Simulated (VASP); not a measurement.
# AlGa2As3 (I-4m2) in VASP: relaxation of cell and atoms with PBE

Aim: the relaxation of cell and atoms of AlGa2As3 with PBE.

Everything below comes from runs of VASP 6.6.1. Logs are shortened: lines on timing, memory, paths and dates and some standing lists are left out, and cuts for length are marked.

## 1. The cell of the first run

It takes space group I-4m2 (No. 119, tetragonal). Conventional cell: a = 4.064 Å, b = 4.064 Å, c = 17.171 Å, α = 90.00°, β = 90.00°, γ = 90.00°. Al (site symmetry -4m2) has 4 As at 2.48 Å within 3.3 Å. Ga (site symmetry 2mm) has 4 As at 2.49 Å within 3.3 Å. As (site symmetry 2mm) has 2 Al at 2.48 Å and 2 Ga at 2.49 Å within 3.3 Å. Within 3.3 Å of As (site symmetry -4m2) lie 4 Ga at 2.49 Å.

## 2. Relaxation of cell and atoms, PBE

The input, INCAR:

```
SYSTEM = AlGa2As3
  ALGO = Normal
  EDIFF = 1E-7
  EDIFFG = -0.01
  ENCUT = 600
  GGA = PE
  IBRION = 2
  ISIF = 3
  ISMEAR = 0
  LASPH = .TRUE.
  LCHARG = .FALSE.
  LREAL = .FALSE.
  LWAVE = .FALSE.
  NELM = 60
  NSW = 100
  PREC = Accurate
  SIGMA = 0.02
```

The input, KPOINTS:

```
k-points
0
G
  10 10 10
  0 0 0
```

The input, POSCAR:

```
AlGa2As3
1.0
   -2.0319062221      2.0319062221      8.5852938583
    2.0319062221     -2.0319062221      8.5852938583
    2.0319062221      2.0319062221     -8.5852938583
Al Ga As
1 2 3
Direct
    0.5000000000      0.5000000000      0.0000000000
    0.8334289642      0.8334289642      0.0000000000
    0.1665710358      0.1665710358      0.0000000000
    0.4172390223      0.9172390223      0.5000000000
    0.0827609777      0.5827609777      0.5000000000
    0.7500000000      0.2500000000      0.5000000000
```

Potentials or basis: VASP PAW PBE potentials, release 64 (Al, Ga_d, As).

The run is started by

```sh
> cat potpaw_PBE.64/Al/POTCAR potpaw_PBE.64/Ga_d/POTCAR potpaw_PBE.64/As/POTCAR > POTCAR
> mpirun -np 1 vasp_std > vasp.out
```

OUTCAR:

```text
SYSTEM = AlGa2As3
   EDIFF = 1E-7
   EDIFFG = -0.01
   ENCUT = 600
   GGA = PE
   IBRION = 2
   ISIF = 3
   ISMEAR = 0
   LASPH = .TRUE.
   LREAL = .FALSE.
   NELM = 60
   NSW = 100
   PREC = Accurate

 ion  position               nearest neighbor table
   1  0.500  0.500  0.000-   5 2.48   4 2.48   5 2.48   4 2.48
   2  0.833  0.833  0.000-   6 2.49   6 2.49   4 2.49   4 2.49
   3  0.167  0.167  0.000-   6 2.49   6 2.49   5 2.49   5 2.49
   4  0.417  0.917  0.500-   1 2.48   1 2.48   2 2.49   2 2.49
   5  0.083  0.583  0.500-   1 2.48   1 2.48   3 2.49   3 2.49
   6  0.750  0.250  0.500-   2 2.49   3 2.49   2 2.49   3 2.49

  LATTYP: Found a body centered tetragonal cell.
 ALAT       =     4.0638124442
 C/A-ratio  =     4.2252411873

  Lattice vectors:

 A1 = (  -2.0319062221,   2.0319062221,   8.5852938583)
 A2 = (   2.0319062221,  -2.0319062221,   8.5852938583)
 A3 = (   2.0319062221,   2.0319062221,  -8.5852938583)

Analysis of symmetry for initial positions (statically):
=====================================================================
 Subroutine PRICEL returns:
 Original cell was already a primitive cell.

 Routine SETGRP: Setting up the symmetry group for a
 body centered tetragonal supercell.

 Subroutine GETGRP returns: Found  8 space group operations
 (whereof  8 operations were pure point group operations)
 out of a pool of 16 trial point group operations.

The static configuration has the point symmetry D_2d.

Analysis of symmetry for dynamics (positions and initial velocities):
=====================================================================
 Subroutine PRICEL returns:
 Original cell was already a primitive cell.

 Routine SETGRP: Setting up the symmetry group for a
 body centered tetragonal supercell.

 Subroutine GETGRP returns: Found  8 space group operations
 (whereof  8 operations were pure point group operations)
 out of a pool of 16 trial point group operations.

The dynamic configuration has the point symmetry D_2d.

 Subroutine INISYM returns: Found  8 space group operations
 (whereof  8 operations are pure point group operations),
 and found     1 'primitive' translations

----------------------------------------------------------------------------------------

                                     Primitive cell

  volume of cell :     141.7824

  direct lattice vectors                    reciprocal lattice vectors
    -2.031906222  2.031906222  8.585293858     0.000000000  0.246074349  0.058239125
     2.031906222 -2.031906222  8.585293858     0.246074349  0.000000000  0.058239125
     2.031906222  2.031906222 -8.585293858     0.246074349  0.246074349  0.000000000

  length of vectors
     9.053427883  9.053427883  9.053427883     0.252872262  0.252872262  0.348001681

  position of ions in fractional coordinates (direct lattice)
     0.500000000  0.500000000  0.000000000
     0.833428964  0.833428964  0.000000000
     0.166571036  0.166571036  0.000000000
     0.417239022  0.917239022  0.500000000
     0.082760978  0.582760978  0.500000000
     0.750000000  0.250000000  0.500000000

  ion indices of the primitive-cell ions
   primitive index   ion index
                 1           1
                 2           2
                 3           3
                 4           4
                 5           5
                 6           6

----------------------------------------------------------------------------------------

 KPOINTS: k-points

Automatic generation of k-mesh.
 Grid dimensions read from file:
 generate k-points for:   10   10   10

 Generating k-lattice:

  Cartesian coordinates                     Fractional coordinates (reciprocal lattice)
     0.000000000  0.024607435  0.005823912     0.100000000 -0.000000000  0.000000000
     0.024607435  0.000000000  0.005823912    -0.000000000  0.100000000  0.000000000
     0.024607435  0.024607435  0.000000000     0.000000000  0.000000000  0.100000000

  Length of vectors
     0.025287226  0.025287226  0.034800168

  Shift w.r.t. Gamma in fractional coordinates (k-lattice)
     0.000000000  0.000000000  0.000000000

 Subroutine IBZKPT returns following result:
 ===========================================

 Found    102 irreducible k-points:

 Following reciprocal coordinates:
            Coordinates               Weight
  0.000000  0.000000  0.000000      1.000000
  0.100000 -0.000000  0.000000      8.000000
  0.200000 -0.000000  0.000000      8.000000
  0.300000  0.000000  0.000000      8.000000
  0.400000  0.000000  0.000000      8.000000
  0.500000  0.000000  0.000000      4.000000
[... 16 lines left out ...]
  0.300000  0.300000 -0.000000      8.000000
  0.400000  0.300000 -0.000000     16.000000
 [... further k-points ...]
   k-points           NKPTS =    102   k-points in BZ     NKDIM =    102   number of bands    NBANDS=     26
   number of dos      NEDOS =    301   number of ions     NIONS =      6
   total plane-waves  NPLWV = 373248
   dimension x,y,z NGX =    72 NGY =   72 NGZ =   72
   dimension x,y,z NGXF=   144 NGYF=  144 NGZF=  144
   ions per type =               1   2   3
   NGX,Y,Z   is equivalent  to a cutoff of  13.22, 13.22, 13.22 a.u.
   NGXF,Y,Z  is equivalent  to a cutoff of  26.44, 26.44, 26.44 a.u.
 SYSTEM =  AlGa2As3
   PREC   = accura    normal or accurate (medium, high low for compatibility)
   ISTART =      0    job   : 0-new  1-cont  2-samecut
   ICHARG =      2    charge: 1-file 2-atom 10-const
   ISPIN  =      1    spin polarized calculation?
   LNONCOLLINEAR =      F non collinear calculations
   LSORBIT =      F    spin-orbit coupling
   LASPH  =      T    aspherical Exc in radial PAW
   ENCUT  =  600.0 eV  44.10 Ry    6.64 a.u.  18.08 18.08 18.08*2*pi/ulx,y,z
   NELM   =     60;   NELMIN=  2; NELMDL= -5     # of ELM steps
   EDIFF  = 0.1E-06   stopping-criterion for ELM
   LREAL  =      F    real-space projection
   EDIFFG = -.1E-01   stopping-criterion for IOM
   NSW    =    100    number of steps for IOM
   IBRION =      2    ionic relax: 0-MD 1-quasi-New 2-CG
   NFREE  =      1    steps in history (QN), initial steepest desc. (CG)
   ISIF   =      3    stress and relaxation
   ISYM   =      2    0-nonsym 1-usesym 2-fastsym
   POTIM  = 0.5000    time-step for ionic-motion
   TEBEG  =    0.0;   TEEND  =   0.0 temperature during run
   PSTRESS=    0.0 pullay stress
   NELECT =      44.0000    total number of electrons
   NUPDOWN=      -1.0000    fix difference up-down
   EMIN   =  10.00;   EMAX   =-10.00  energy-range for DOS
   EFERMI =   0.00;   METHOD = LEGACY
   ISMEAR =     0;   SIGMA  =   0.02  broadening in eV -4-tet -1-fermi 0-gaus
   EFERMI_NEDOS =   21; number of points for ismear=-14 and -15
   IALGO  =     38    algorithm
   IMIX   =      4    mixing-type and parameters
     AMIX     =   0.40;   BMIX     =  1.00
     AMIX_MAG =   1.60;   BMIX_MAG =  1.00
  volume/ion in A,a.u.               =      23.63       159.47
  Fermi-wavevector in a.u.,A,eV,Ry     =   1.108370  2.094516 16.714551  1.228485
  Thomas-Fermi vector in A             =   2.244897
   LORBIT       =      0    0 simple, 1 ext, 2 COOP (PROOUT), +10 PAW based schemes
   GGA     = PE    functional components
   LHFCALC =     F    Hartree Fock is set to
   AEXX    =    0.0000 exact exchange contribution
   IVDW    =     0    specifies the selected vdW correction
   LEPSILON=     F    determine dielectric tensor
   LRPA    =     F    only Hartree local field effects (RPA)
 conjugate gradient relaxation of ions
 non-spin polarized calculation
 Gauss-broadening in eV      SIGMA  =   0.02
  energy-cutoff  :      600.00
  volume of cell :      141.78
 maximum number of plane-waves:      4769
   NGX = 37   NGY = 37   NGZ = 37

--------------------------------------- Ionic step        1  -------------------------------------------

 number of electron      44.0000009 magnetization

 Free energy of the ion-electron system (eV)
  ---------------------------------------------------
  ext. energy  EPLUGINS =         0.00000000
  ---------------------------------------------------
  free energy    TOTEN  =       -25.92541950 eV

  energy without entropy =      -25.92541950  energy(sigma->0) =      -25.92541950

------------------------ aborting loop because EDIFF is reached ----------------------------------------

  FORCE on cell =-STRESS in cart. coord.  units (eV):
  Direction    XX          YY          ZZ          XY          YZ          ZX
  --------------------------------------------------------------------------------------
  -------------------------------------------------------------------------------------
  Total        0.1087850      0.1087850      0.2642417      0.0000000      0.0000000      0.0000000
  in kB        1.2292984      1.2292984      2.9859973      0.0000000      0.0000000      0.0000000
  external PRESSURE =       1.8148647 kB  Pullay stress =       0.0000000 kB

 VOLUME and BASIS-vectors are now :
 -----------------------------------------------------------------------------
  energy-cutoff  :      600.00
  volume of cell :      141.78
      direct lattice vectors                 reciprocal lattice vectors
    -2.031906222  2.031906222  8.585293858     0.000000000  0.246074349  0.058239125
     2.031906222 -2.031906222  8.585293858     0.246074349  0.000000000  0.058239125
     2.031906222  2.031906222 -8.585293858     0.246074349  0.246074349  0.000000000
[... 121 lines left out ...]
 POSITION                                       TOTAL-FORCE (eV/Angst)
 -----------------------------------------------------------------------------------
      2.03352      2.03352      0.00000        -0.000000      0.000000      0.000000
      2.03352      2.03352      5.73621        -0.000000      0.000000      0.001083
      2.03352      2.03352     -5.73621        -0.000000      0.000000     -0.001083
      2.03352     -0.00000      7.17821         0.000000     -0.000000      0.002588
      2.03352      0.00000      1.42361         0.000000     -0.000000     -0.002588
      0.00000      2.03352      4.30091        -0.000000      0.000000      0.000000
 -----------------------------------------------------------------------------------
    total drift:                                0.000001     -0.000001     -0.000000

  FREE ENERGIE OF THE ION-ELECTRON SYSTEM (eV)
  ---------------------------------------------------
  free  energy   TOTEN  =       -25.9257243781 eV

  energy  without entropy=      -25.9257243781  energy(sigma->0) =      -25.92572438

--------------------------------------- Ionic step        5  -------------------------------------------

 number of electron      44.0000010 magnetization

 Free energy of the ion-electron system (eV)
  ---------------------------------------------------
  ext. energy  EPLUGINS =         0.00000000
  ---------------------------------------------------
  free energy    TOTEN  =       -25.92572611 eV

  energy without entropy =      -25.92572611  energy(sigma->0) =      -25.92572611

 E-fermi :   3.6094     XC(G=0):  -9.2048

 val. band max:        3.4911554275   @ k =   0.0000   0.0000   0.0000
 cond. band min:       4.1177362921   @ k =   0.0000   0.0000   0.0000
 fundamental gap:      0.6265808646
 Fermi energy:         3.6094280114

 k-point     1 :       0.0000    0.0000    0.0000
  band No.  band energies     occupation
      1     -11.1773      2.00000
      2     -11.1290      2.00000
      3     -11.0960      2.00000
      4     -11.0960      2.00000
      5     -11.0756      2.00000
      6     -11.0756      2.00000
[... 18 lines left out ...]
     25       5.4543      0.00000
     26       6.2125      0.00000
[... 644 lines left out ...]
      4     -11.0774      2.00000
      5     -11.0757      2.00000
      6     -11.0744      2.00000
[... 18 lines left out ...]
     25       6.9463      0.00000
     26       7.1315      0.00000

 [... further k-points ...]

------------------------ aborting loop because EDIFF is reached ----------------------------------------

  FORCE on cell =-STRESS in cart. coord.  units (eV):
  Direction    XX          YY          ZZ          XY          YZ          ZX
  --------------------------------------------------------------------------------------
  -------------------------------------------------------------------------------------
  Total       -0.0569809     -0.0569809      0.0446934      0.0000000      0.0000000      0.0000000
  in kB       -0.6417307     -0.6417307      0.5033468      0.0000000      0.0000000      0.0000000
  external PRESSURE =      -0.2600382 kB  Pullay stress =       0.0000000 kB

 VOLUME and BASIS-vectors are now :
 -----------------------------------------------------------------------------
  energy-cutoff  :      600.00
  volume of cell :      142.26
      direct lattice vectors                 reciprocal lattice vectors
    -2.033454107  2.033454107  8.601180136     0.000000000  0.245887034  0.058131558
     2.033454107 -2.033454107  8.601180136     0.245887034  0.000000000  0.058131558
     2.033454107  2.033454107 -8.601180136     0.245887034  0.245887034  0.000000000

 POSITION                                       TOTAL-FORCE (eV/Angst)
 -----------------------------------------------------------------------------------
      0.00000      0.00000      8.60118         0.000000     -0.000000      0.000000
      0.00000      0.00000     14.33696         0.000000     -0.000000      0.001110
      0.00000      0.00000      2.86540         0.000000     -0.000000     -0.001110
      2.03345     -0.00000      7.17767        -0.000000      0.000000      0.002603
      2.03345      0.00000      1.42351        -0.000000      0.000000     -0.002603
     -0.00000      2.03345      4.30059         0.000000     -0.000000      0.000000
 -----------------------------------------------------------------------------------
    total drift:                                0.000001     -0.000001      0.000000

  FREE ENERGIE OF THE ION-ELECTRON SYSTEM (eV)
  ---------------------------------------------------
  free  energy   TOTEN  =       -25.9257261090 eV

  energy  without entropy=      -25.9257261090  energy(sigma->0) =      -25.92572611

 reached required accuracy - stopping structural energy minimisation
```

It took 2.3 h on 1 thread of Oxide Virtual Turin-like, shared host; peak memory 1.1 GiB.

What came out:

```yaml
Free_energy: -25.9257 eV
Relaxed_volume: 23.71 Å³/atom
Relaxed_cell: a = 9.069 Å, b = 9.069 Å, c = 9.069 Å, α = 154.09°, β = 154.09°, γ = 36.97°
Space_group_after_relaxing_to_0.1_Å: I-4m2 (No. 119)
Energy_gained_by_relaxing: 0.1 meV/atom
Ionic_steps: 5
Pressure_after_relaxing: 0.0 GPa
Band_gap_on_the_k_mesh: 0.63 eV
```

Forces on the atoms (eV/Å):
```
Al   0.000  0.000  0.000
Ga   0.000  0.000  0.001
Ga   0.000  0.000 -0.001
As   0.000  0.000  0.003
As   0.000  0.000 -0.003
As   0.000  0.000  0.000
```

Stress tensor (GPa, compression positive):
```
-0.06  0.00  0.00
 0.00 -0.06  0.00
 0.00  0.00  0.05
```

Step by step:
```tsv
step	energy change (eV)	largest force (eV/Å)	pressure (GPa)	volume (Å³)
1	0.0000	0.0041	0.18	141.78
2	-0.0003	0.0024	-0.06	142.33
3	-0.0003	0.0027	0.01	142.24
4	-0.0003	0.0026	-0.05	142.28
5	-0.0003	0.0026	-0.03	142.26
```

Final structure:
```
CELL_PARAMETERS angstrom
-2.03345 2.03345 8.60118
2.03345 -2.03345 8.60118
2.03345 2.03345 -8.60118
ATOMIC_POSITIONS crystal
Al 0.50000 0.50000 0.00000
Ga 0.83343 0.83343 0.00000
Ga 0.16657 0.16657 0.00000
As 0.41725 0.91725 0.50000
As 0.08275 0.58275 0.50000
As 0.75000 0.25000 0.50000
```

Caveat: semilocal functionals underestimate gaps, and a narrow one can read as zero. A k mesh can miss the band edges.
